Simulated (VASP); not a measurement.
A run of VASP 6.6.1 is set up as follows.

The input INCAR:

```
  PREC = Accurate
  ENCUT = 500
  EDIFF = 1E-6
  ISMEAR = 0
  SIGMA = 0.2
  LREAL = False
  LASPH = True
  NELM = 120
  ALGO = Normal
  ISIF = 2
  LWAVE = False
  LCHARG = False
  GGA = PE
  NBANDS = 33
  GGA_COMPAT = False
```

KPOINTS

```
Automatic mesh
0
Gamma
  4 4 4
```

File POSCAR:

```
Ti3AlB3
1.0
    3.5131094043      2.0282946615      2.4315166719
   -3.5131094043      2.0282946615      2.4315166719
    0.0000000000     -4.0565893193      2.4315166749
Ti Al B
3 1 3
Direct
    0.0000000000      0.0000000000      0.5000000000
    0.5000000000      0.0000000000      0.0000000000
    0.0000000000      0.5000000000      0.0000000000
    0.5000000000      0.5000000000      0.5000000000
    0.7760583607      0.7760583607      0.7760583607
    0.2239416393      0.2239416393      0.2239416393
    0.0000000000      0.0000000000      0.0000000000
```

Potentials or basis: VASP PAW PBE potentials, release 64 (Ti_sv, Al, B).

Launch:

```console
$ cat potpaw_PBE.64/Ti_sv/POTCAR potpaw_PBE.64/Al/POTCAR potpaw_PBE.64/B/POTCAR > POTCAR
$ mpirun -np 1 vasp_std > vasp.out
```

Q: What does it give for the pressure?

A: 0.2 GPa.

Q: Estimate the largest force.

A: 0.021 eV/Å.

Q: Estimate the band gap on the k mesh.

A: Zero (bands 24 and 25 overlap by 0.60 eV).

Forces on the atoms (eV/Å):
```
Ti   0.000  0.000  0.000
Ti   0.000  0.000  0.000
Ti   0.000  0.000  0.000
Al   0.000  0.000  0.000
B    0.000  0.000  0.021
B    0.000  0.000 -0.021
B    0.000  0.000  0.000
```

Time and hardware: the PBE single point behind this (7 atoms in its input) needed 57 s on one MPI rank of Intel Xeon 8481C. The host was shared, so the time is rough.
